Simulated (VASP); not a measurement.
# Si11N16 (a cell with a defect) in VASP: a series of runs

Runs on Si11N16 (a cell with a defect). Level: PBE. Tasks: single point.

Everything below comes from runs of VASP 6.6.1. Logs are shortened: lines on timing, memory, paths and dates and some standing lists are left out, and cuts for length are marked.

## (1) The cell of the first run

The cell holds a defect, 27 atoms: a = 7.663 Å, b = 7.663 Å, c = 5.852 Å, α = 90.00°, β = 90.00°, γ = 120.00°.

## (2) Single point, PBE

The input, INCAR:

```
PREC = Accurate
ENCUT = 520
EDIFF = 1E-6
ISMEAR = -1
SIGMA = 0.01
LREAL = F
LASPH = T
NELM = 120
ALGO = Normal
ISIF = 2
LWAVE = F
LCHARG = F
GGA = PE
NBANDS = 81
NELECT = 128.0
GGA_COMPAT = F
```

The input, KPOINTS:

```
Automatic mesh
0
Gamma
  1 1 1
```

The input, POSCAR:

```
Si11N16
1.0
    7.6633883300      0.0000000000      0.0000000000
   -3.8316941700      6.6366889800      0.0000000000
    0.0000000000      0.0000000000      5.8522780000
Si N
11 16
Direct
    0.2345475363      0.8382450973      0.3686381611
    0.4211708900      0.2371494287     -0.3166478079
    0.8221457928      0.5871406678      0.1216416923
    0.1714244961      0.4057799014      0.3824469719
    0.5304120290      0.6440616718      0.3816291707
    0.7689171120      0.1832764807      0.1322252634
    0.2302519523      0.8269726089      0.8809952295
    0.8259925540      0.5953324032      0.6284322105
    0.1812797010      0.3993744483      0.8787197054
    0.5949536874      0.7736113619      0.8781465952
    0.7695849849      0.1738806811      0.6201053675
    0.3203184114      0.6684748997      0.3776862617
    0.6875603981      0.3438247606      0.1066372787
    0.9631914294      0.6728590135      0.3792121632
    0.2841832998      0.9463714540      0.1220517891
    0.6688613151      0.7010893556      0.1254550792
    0.3804046919      0.3803740099      0.4213113253
    0.0401098593      0.3287056251      0.1296713861
    0.7124241718      0.0543344733      0.3754426909
    0.3347050859      0.6658094139      0.8684062856
    0.6724388928      0.3362393517      0.6426393278
    0.9681184884      0.6790740102      0.8713225858
    0.3011956366      0.9716819666      0.6277950227
    0.6773497170      0.7084954582      0.6308948413
    0.3129052706      0.2860060198      0.8881760231
    0.0293085620      0.3336719570      0.6299275257
    0.7041673751      0.0336866773      0.8755065976
```

Potentials or basis: VASP PAW PBE potentials, release 64 (Si, N).

Run with:

```console
cat potpaw_PBE.64/Si/POTCAR potpaw_PBE.64/N/POTCAR > POTCAR
mpirun -np 1 vasp_gam > vasp.out
```

OUTCAR:

```text
PREC = Accurate
   ENCUT = 520
   EDIFF = 1E-6
   ISMEAR = -1
   LREAL = F
   LASPH = T
   NELM = 120
   ISIF = 2
   GGA = PE
   NELECT = 128.0

 ion  position               nearest neighbor table
   1  0.235  0.838  0.369-  15 1.61  12 1.73  23 1.76  14 1.82   7 2.85   7 3.00   4 3.10   3 3.11
                             8 3.12
   2  0.421  0.237  0.683-  25 1.61  21 1.70  23 1.79  17 2.00   9 2.92   8 2.96   7 2.96  11 2.97

   3  0.822  0.587  0.122-  13 1.62  22 1.76  14 1.78  16 1.78   8 2.89   5 2.91   6 2.91   8 2.97
                             7 3.07  10 3.10   1 3.11
   4  0.171  0.406  0.382-  18 1.72  17 1.72  26 1.73  12 1.75   5 2.42   9 2.91   9 2.95  11 3.02
                             6 3.05   1 3.10
   5  0.530  0.644  0.382-  12 1.71  24 1.76  16 1.76  17 1.77   4 2.42   8 2.86   3 2.91  10 3.03
                            10 3.07
   6  0.769  0.183  0.132-  13 1.64  19 1.66  18 1.80  27 1.80  11 2.86   3 2.91  11 3.00   4 3.05
                            10 3.11   9 3.11
   7  0.230  0.827  0.881-  15 1.62  22 1.75  23 1.77  20 1.78   1 2.85   2 2.96   1 3.00  10 3.02
                             3 3.07   8 3.07   9 3.11
   8  0.826  0.595  0.628-  22 1.71  14 1.72  21 1.73  24 1.74   5 2.86   3 2.89   2 2.96   3 2.97
                            11 3.04   7 3.07  10 3.09   1 3.12
   9  0.181  0.399  0.879-  25 1.63  18 1.74  26 1.77  20 1.78   4 2.91   2 2.92   4 2.95  10 3.03
                             7 3.11   6 3.11  11 3.13
  10  0.595  0.774  0.878-  27 1.73  20 1.74  16 1.74  24 1.75   7 3.02   5 3.03   9 3.03  11 3.06
                             5 3.07   8 3.09   3 3.10   6 3.11
  11  0.770  0.174  0.620-  19 1.64  26 1.74  21 1.75  27 1.76   6 2.86   2 2.97   6 3.00   4 3.02
                             8 3.04  10 3.06   9 3.13
  12  0.320  0.668  0.378-   5 1.71   1 1.73   4 1.75
  13  0.688  0.344  0.107-   3 1.62   6 1.64
  14  0.963  0.673  0.379-   8 1.72   3 1.78   1 1.82
  15  0.284  0.946  0.122-   1 1.61   7 1.62
  16  0.669  0.701  0.125-  10 1.74   5 1.76   3 1.78
  17  0.380  0.380  0.421-   4 1.72   5 1.77   2 2.00
  18  0.040  0.329  0.130-   4 1.72   9 1.74   6 1.80
  19  0.712  0.054  0.375-  11 1.64   6 1.66
  20  0.335  0.666  0.868-  10 1.74   9 1.78   7 1.78
  21  0.672  0.336  0.643-   2 1.70   8 1.73  11 1.75
  22  0.968  0.679  0.871-   8 1.71   7 1.75   3 1.76
  23  0.301  0.972  0.628-   1 1.76   7 1.77   2 1.79
  24  0.677  0.708  0.631-   8 1.74  10 1.75   5 1.76
  25  0.313  0.286  0.888-   2 1.61   9 1.63
  26  0.029  0.334  0.630-   4 1.73  11 1.74   9 1.77
  27  0.704  0.034  0.876-  10 1.73  11 1.76   6 1.80

  LATTYP: Found a hexagonal cell.
 ALAT       =     7.6633883300
 C/A-ratio  =     0.7636671597

  Lattice vectors:

 A1 = (   7.6633883300,   0.0000000000,   0.0000000000)
 A2 = (  -3.8316941700,   6.6366889800,   0.0000000000)
 A3 = (   0.0000000000,   0.0000000000,   5.8522780000)

Analysis of symmetry for initial positions (statically):
=====================================================================
 Subroutine PRICEL returns:
 Original cell was already a primitive cell.

 Routine SETGRP: Setting up the symmetry group for a
 hexagonal supercell.

 Subroutine GETGRP returns: Found  1 space group operations
 (whereof  1 operations were pure point group operations)
 out of a pool of 24 trial point group operations.

The static configuration has the point symmetry C_1 .

Analysis of symmetry for dynamics (positions and initial velocities):
=====================================================================
 Subroutine PRICEL returns:
 Original cell was already a primitive cell.

 Routine SETGRP: Setting up the symmetry group for a
 hexagonal supercell.

 Subroutine GETGRP returns: Found  1 space group operations
 (whereof  1 operations were pure point group operations)
 out of a pool of 24 trial point group operations.

The dynamic configuration has the point symmetry C_1 .

 Subroutine INISYM returns: Found  1 space group operations
 (whereof  1 operations are pure point group operations),
 and found     1 'primitive' translations

----------------------------------------------------------------------------------------

                                     Primitive cell

  volume of cell :     297.6441

  direct lattice vectors                    reciprocal lattice vectors
     7.663388330  0.000000000  0.000000000     0.130490582  0.075338772  0.000000000
    -3.831694170  6.636688980  0.000000000     0.000000000  0.150677545  0.000000000
     0.000000000  0.000000000  5.852278000     0.000000000  0.000000000  0.170873632

  length of vectors
     7.663388330  7.663388339  5.852278000     0.150677545  0.150677545  0.170873632

  position of ions in fractional coordinates (direct lattice)
     0.234547536  0.838245097  0.368638161
     0.421170890  0.237149429  0.683352192
     0.822145793  0.587140668  0.121641692
     0.171424496  0.405779901  0.382446972
     0.530412029  0.644061672  0.381629171
     0.768917112  0.183276481  0.132225263
[... 19 lines left out ...]
     0.029308562  0.333671957  0.629927526
     0.704167375  0.033686677  0.875506598

  ion indices of the primitive-cell ions
   primitive index   ion index
                 1           1
                 2           2
                 3           3
                 4           4
                 5           5
                 6           6
[... 19 lines left out ...]
                26          26
                27          27

----------------------------------------------------------------------------------------

 KPOINTS: Automatic mesh

Automatic generation of k-mesh.
 Grid dimensions read from file:
 generate k-points for:    1    1    1

 Generating k-lattice:

  Cartesian coordinates                     Fractional coordinates (reciprocal lattice)
     0.130490582  0.075338772  0.000000000     1.000000000  0.000000000  0.000000000
     0.000000000  0.150677545  0.000000000     0.000000000  1.000000000  0.000000000
     0.000000000  0.000000000  0.170873632     0.000000000  0.000000000  1.000000000

  Length of vectors
     0.150677545  0.150677545  0.170873632

  Shift w.r.t. Gamma in fractional coordinates (k-lattice)
     0.000000000  0.000000000  0.000000000

 Subroutine IBZKPT returns following result:
 ===========================================

 Found      1 irreducible k-points:

 Following reciprocal coordinates:
            Coordinates               Weight
  0.000000  0.000000  0.000000      1.000000
   k-points           NKPTS =      1   k-points in BZ     NKDIM =      1   number of bands    NBANDS=     81
   number of dos      NEDOS =    301   number of ions     NIONS =     27
   total plane-waves  NPLWV = 172800
   dimension x,y,z NGX =    60 NGY =   60 NGZ =   48
   dimension x,y,z NGXF=   120 NGYF=  120 NGZF=   96
   ions per type =              11  16
   NGX,Y,Z   is equivalent  to a cutoff of  13.02, 13.02, 13.64 a.u.
   NGXF,Y,Z  is equivalent  to a cutoff of  26.03, 26.03, 27.27 a.u.
 SYSTEM =  unknown system
   PREC   = accura    normal or accurate (medium, high low for compatibility)
   ISTART =      0    job   : 0-new  1-cont  2-samecut
   ICHARG =      2    charge: 1-file 2-atom 10-const
   ISPIN  =      1    spin polarized calculation?
   LNONCOLLINEAR =      F non collinear calculations
   LSORBIT =      F    spin-orbit coupling
   LASPH  =      T    aspherical Exc in radial PAW
   ENCUT  =  520.0 eV  38.22 Ry    6.18 a.u.  14.25 14.25 10.88*2*pi/ulx,y,z
   NELM   =    120;   NELMIN=  2; NELMDL= -5     # of ELM steps
   EDIFF  = 0.1E-05   stopping-criterion for ELM
   LREAL  =      F    real-space projection
   EDIFFG = 0.1E-04   stopping-criterion for IOM
   NSW    =      0    number of steps for IOM
   IBRION =     -1    ionic relax: 0-MD 1-quasi-New 2-CG
   NFREE  =      0    steps in history (QN), initial steepest desc. (CG)
   ISIF   =      2    stress and relaxation
   ISYM   =      2    0-nonsym 1-usesym 2-fastsym
   POTIM  = 0.5000    time-step for ionic-motion
   TEBEG  =    0.0;   TEEND  =   0.0 temperature during run
   PSTRESS=    0.0 pullay stress
   NELECT =     128.0000    total number of electrons
   NUPDOWN=      -1.0000    fix difference up-down
   EMIN   =  10.00;   EMAX   =-10.00  energy-range for DOS
   EFERMI =   0.00;   METHOD = LEGACY
   ISMEAR =    -1;   SIGMA  =   0.01  broadening in eV -4-tet -1-fermi 0-gaus
   EFERMI_NEDOS =   21; number of points for ismear=-14 and -15
   IALGO  =     38    algorithm
   IMIX   =      4    mixing-type and parameters
     AMIX     =   0.40;   BMIX     =  1.00
     AMIX_MAG =   1.60;   BMIX_MAG =  1.00
  volume/ion in A,a.u.               =      11.02        74.39
  Fermi-wavevector in a.u.,A,eV,Ry     =   1.235698  2.335131 20.775416  1.526950
  Thomas-Fermi vector in A             =   2.370337
   LORBIT       =      0    0 simple, 1 ext, 2 COOP (PROOUT), +10 PAW based schemes
   GGA     = PE    functional components
   LHFCALC =     F    Hartree Fock is set to
   AEXX    =    0.0000 exact exchange contribution
   IVDW    =     0    specifies the selected vdW correction
   LEPSILON=     F    determine dielectric tensor
   LRPA    =     F    only Hartree local field effects (RPA)
 non-spin polarized calculation
  energy-cutoff  :      520.00
  volume of cell :      297.64
 maximum number of plane-waves:      3980
 NGX is ok and might be reduce to    60
   NGX = 29   NGY = 29   NGZ = 21

 number of electron     128.0000008 magnetization

 Free energy of the ion-electron system (eV)
  ---------------------------------------------------
  ext. energy  EPLUGINS =         0.00000000
  ---------------------------------------------------
  free energy    TOTEN  =      -183.23973831 eV

  energy without entropy =     -183.23973831  energy(sigma->0) =     -183.23973831

 E-fermi :   6.8346     XC(G=0): -10.6184

 val. band max:        6.5164180541   @ k =   0.0000   0.0000   0.0000
 cond. band min:       9.5700193877   @ k =   0.0000   0.0000   0.0000
 fundamental gap:      3.0536013336
 Fermi energy:         6.8346070236

 k-point     1 :       0.0000    0.0000    0.0000
  band No.  band energies     occupation
      1     -12.3838      2.00000
      2     -11.0707      2.00000
      3     -10.7009      2.00000
      4     -10.6350      2.00000
      5     -10.2435      2.00000
      6     -10.0783      2.00000
[... 68 lines left out ...]
     75      12.4535      0.00000
     76      12.4678      0.00000
 [bands above 76 left out]

------------------------ aborting loop because EDIFF is reached ----------------------------------------

  FORCE on cell =-STRESS in cart. coord.  units (eV):
  Direction    XX          YY          ZZ          XY          YZ          ZX
  --------------------------------------------------------------------------------------
  -------------------------------------------------------------------------------------
  Total       49.0576196     43.3680665     61.2137821      0.4967527      1.4962059     -0.5930476
  in kB      264.0704509    233.4443652    329.5054094      2.6739515      8.0538713     -3.1922940
  external PRESSURE =     275.6734085 kB  Pullay stress =       0.0000000 kB

 VOLUME and BASIS-vectors are now :
 -----------------------------------------------------------------------------
  energy-cutoff  :      520.00
  volume of cell :      297.64
      direct lattice vectors                 reciprocal lattice vectors
     7.663388330  0.000000000  0.000000000     0.130490582  0.075338772  0.000000000
    -3.831694170  6.636688980  0.000000000     0.000000000  0.150677545  0.000000000
     0.000000000  0.000000000  5.852278000     0.000000000  0.000000000  0.170873632

 POSITION                                       TOTAL-FORCE (eV/Angst)
 -----------------------------------------------------------------------------------
     -1.41447      5.56317      2.15737         0.013060     -0.230454     -0.027911
      2.31891      1.57389      3.99917        -1.348991      0.261608     -3.054481
      4.05068      3.89667      0.71188         0.126046      0.013648      0.056957
     -0.24113      2.69303      2.23819        -0.047463     -0.129269      0.178414
      1.59691      4.27444      2.23340         0.136456      0.032189      0.154198
      5.19025      1.21635      0.77382        -0.098998      0.041439      0.063974
[... 19 lines left out ...]
     -1.05393      2.21448      3.68651        -0.080597      0.026869      0.122909
      5.26723      0.22357      5.12371         0.173649      0.006062      0.069675
 -----------------------------------------------------------------------------------
    total drift:                                0.000838     -0.000009      0.000339

  FREE ENERGIE OF THE ION-ELECTRON SYSTEM (eV)
  ---------------------------------------------------
  free  energy   TOTEN  =      -183.2397383130 eV

  energy  without entropy=     -183.2397383130  energy(sigma->0) =     -183.23973831
```

Wall time 69 s (1 thread of AMD EPYC 7R13, shared host); peak memory 0.35 GiB.

Results:

| Item | Value |
| --- | --- |
| Free energy | -183.2397 eV |
| Largest force | 3.349 eV/Å |

Forces in eV/Å, atoms in the order of the input:
```
Si   0.013 -0.230 -0.028
Si  -1.349  0.262 -3.054
Si   0.126  0.014  0.057
Si  -0.047 -0.129  0.178
Si   0.136  0.032  0.154
Si  -0.099  0.041  0.064
Si   0.037  0.189  0.142
Si   0.118  0.115  0.062
Si  -0.020  0.004  0.137
Si   0.051  0.036  0.109
Si   0.003 -0.096  0.112
N    0.120 -0.171  0.112
N    0.292  0.208  0.257
N    0.075  0.178  0.130
N   -0.067 -0.189  0.209
N   -0.048 -0.171  0.107
N    0.115 -0.227  0.797
N    0.203 -0.078  0.154
N    0.094 -0.090  0.052
N   -0.016  0.049 -0.040
N    0.045  0.077 -0.148
N    0.076  0.138  0.003
N    0.035  0.251 -0.099
N    0.041 -0.053  0.110
N   -0.026 -0.192  0.232
N   -0.081  0.027  0.123
N    0.174  0.006  0.070
```

Caveat: the k points lie up to 1.07 Å⁻¹ apart, too coarse for converged energies, forces and pressures; the cell carries a net charge on a neutralising background, which shifts energy and pressure; the cell is charged against a uniform background, so pressure and absolute levels hang on convention.

## (3) Single point, PBE

The input, INCAR:

```
  PREC = Accurate
  ENCUT = 520
  EDIFF = 1E-6
  ISMEAR = -1
  SIGMA = 0.01
  LREAL = F
  LASPH = T
  NELM = 120
  ALGO = Normal
  ISIF = 2
  LWAVE = F
  LCHARG = F
  GGA = PE
  NELECT = 128.0
  NBANDS = 81
  GGA_COMPAT = F
```

KPOINTS is that of step 2.

The input, POSCAR:

```
Si11N16
1.0
    7.6633883300      0.0000000000      0.0000000000
   -3.8316941700      6.6366889800      0.0000000000
    0.0000000000      0.0000000000      5.8522780000
Si N
11 16
Direct
    0.2284715835      0.8247058159      0.3738535661
    0.3940195064      0.2280940096     -0.3729617766
    0.8250230277      0.5934567692      0.1263989851
    0.1811889561      0.3918758296      0.3791173283
    0.5903904221      0.7711703856      0.3753801511
    0.7804487726      0.1862395547      0.1243717404
    0.2281674053      0.8254937088      0.8825631660
    0.8170740501      0.5913858570      0.6260647563
    0.1854993480      0.4010921723      0.8718136767
    0.5884466781      0.7674494037      0.8758302323
    0.7675978851      0.1814254071      0.6259085778
    0.3312824629      0.6605305768      0.3808856996
    0.7041553833      0.3486437299      0.1253638327
    0.9620256740      0.6788478432      0.3832608430
    0.2812474237      0.9351018284      0.1281039623
    0.6747563859      0.7132939353      0.1267417577
    0.3069182962      0.2728707049      0.3906697529
    0.0452491489      0.3190423728      0.1232711433
    0.7083530854      0.0355153000      0.3767520955
    0.3310932716      0.6659433662      0.8730323474
    0.6594149070      0.3319608628      0.6224830741
    0.9611414365      0.6804807357      0.8697867736
    0.3051984200      0.9610866230      0.6295287066
    0.6710659449      0.7103860094      0.6243710569
    0.3454631854      0.3203626095      0.8574650760
    0.0249646245      0.3451041637      0.6274293532
    0.7083165913      0.0336517201      0.8739552359
```

Potentials or basis: VASP PAW PBE potentials, release 64 (Si, N).

Run with:

```console
cat potpaw_PBE.64/Si/POTCAR potpaw_PBE.64/N/POTCAR > POTCAR
mpirun -np 1 vasp_gam > vasp.out
```

Run time: 67 s. Hardware: 1 thread of AMD EPYC 7R13, shared host; peak memory 0.35 GiB.

Results (log left out):

```
Free energy   : -184.1835 eV
Largest force : 0.034 eV/Å
```

Forces on the atoms (eV/Å):
```
Si  -0.012  0.001  0.010
Si   0.033 -0.010 -0.003
Si  -0.011  0.030 -0.001
Si  -0.023  0.014 -0.013
Si   0.018  0.003  0.002
Si   0.015 -0.027  0.000
Si  -0.008  0.000 -0.006
Si  -0.012  0.005  0.002
Si  -0.027  0.015  0.015
Si   0.014  0.001 -0.001
Si  -0.004 -0.012  0.000
N   -0.018 -0.012  0.004
N   -0.002 -0.004 -0.001
N    0.012  0.007 -0.005
N    0.001 -0.011 -0.006
N    0.008  0.004 -0.001
N    0.010 -0.009  0.014
N    0.000  0.007 -0.003
N    0.003  0.006 -0.007
N   -0.021 -0.009 -0.006
N   -0.016 -0.013  0.002
N    0.011  0.006  0.003
N   -0.005  0.002  0.003
N   -0.001 -0.001  0.001
N    0.015 -0.006 -0.013
N    0.018  0.006  0.001
N    0.002  0.009  0.007
```

Levels at points of the mesh, in eV from the Fermi level:
| k point | band 60 | band 61 | band 62 | band 63 | band 64 | band 65 | band 66 | band 67 | band 68 | band 69 |
| --- | --- | --- | --- | --- | --- | --- | --- | --- | --- | --- |
| (0.00, 0.00, 0.00) | -1.44 | -1.18 | -1.01 | -1.00 | -0.25 | 2.46 | 2.91 | 2.93 | 2.99 | 3.22 |

Caveat: the k points lie up to 1.07 Å⁻¹ apart, too coarse for converged energies, forces and pressures; the cell carries a net charge on a neutralising background, which shifts energy and pressure; the cell is charged against a uniform background, so pressure and absolute levels hang on convention.

[end of part 1 of 2]
